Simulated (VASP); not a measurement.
Wanted: the native input for a VASP 6.6.1 run.

```yaml
Task: single point
Functional: PBEsol
Potentials_or_basis: VASP PAW PBE potentials, release 64 (Ga_d, Si, P)
Cutoff: 520 eV
k_mesh: 4 × 3 × 1
Occupations: fermi-dirac, width 0.05 eV
Spin: no spin polarisation
Dipole_correction: no
Further_INCAR_settings: LREAL = Auto; ALGO = Normal; EDIFF = 1e-07; NBANDS = 136
```

The structure of Ga3SiP3 (an interface model) lies in POSCAR:

```
Ga3SiP3
1.0
    2.7163950000     -2.7163950000      0.0000000000
    0.0000000000      0.0000000000      5.4327900000
  -19.0446790000    -19.0446790000      0.0000000000
Ga Si P
12 4 12
Direct
    0.9952770000      0.0036690000      0.8570970000
    0.0005500000      0.9942560000      0.5708770000
    0.9904920000      0.9974290000      0.2853400000
    0.9959390000      0.0011410000      0.7141650000
    0.0049540000      0.0007840000      0.4279340000
    0.9985180000      0.0068620000      0.1415730000
    0.5010400000      0.5002340000      0.7851300000
    0.4978320000      0.5030110000      0.5006160000
    0.5033350000      0.4960080000      0.2146290000
    0.5052730000      0.4997600000      0.9278670000
    0.5117610000      0.5025500000      0.6436430000
    0.4970020000      0.4991860000      0.3566350000
    0.0034500000      0.9914290000      0.0003950000
    0.0055130000      0.2503370000      0.0707130000
    0.4953610000      0.4992750000      0.0709950000
    0.4962770000      0.7460570000      0.0005200000
    0.0047310000      0.2526270000      0.7853670000
    0.9997870000      0.2512090000      0.4990270000
    0.0011060000      0.2508860000      0.2144580000
    0.9956300000      0.2523600000      0.9280410000
    0.0018730000      0.2481330000      0.6429540000
    0.0020720000      0.2463820000      0.3566120000
    0.5030140000      0.7490570000      0.7143170000
    0.5008740000      0.7518780000      0.4283030000
    0.5090890000      0.7510860000      0.1416870000
    0.5022010000      0.7492660000      0.8572350000
    0.4984070000      0.7519080000      0.5711360000
    0.5041060000      0.7544700000      0.2875370000
```

The input as run:

INCAR

```
PREC = Accurate
ENCUT = 520
EDIFF = 1E-7
ISMEAR = -1
SIGMA = 0.05
LREAL = Auto
LASPH = True
NELM = 80
ALGO = Normal
ISIF = 2
LWAVE = False
LCHARG = True
GGA = PS
LELF = True
LVHAR = True
NBANDS = 136
```

KPOINTS

```
regular mesh
0
Gamma
  4 3 1
```

Potentials or basis: VASP PAW PBE potentials, release 64 (Ga_d, Si, P).

Command:

```sh
$ cat potpaw_PBE.64/Ga_d/POTCAR potpaw_PBE.64/Si/POTCAR potpaw_PBE.64/P/POTCAR > POTCAR
$ mpirun -np 1 vasp_std > vasp.out
```

It gave:

- Pressure: 0.3 GPa
- Largest force: 1.060 eV/Å
- Band gap on the k mesh: 1.09 eV

Caveat: the PAW data sets were made with another functional, which shifts forces and pressure a little.

Wall time 21 min on 1 thread of Intel(R) Xeon(R) Processor (Emerald Rapids) (shared host), peak memory 0.73 GiB.
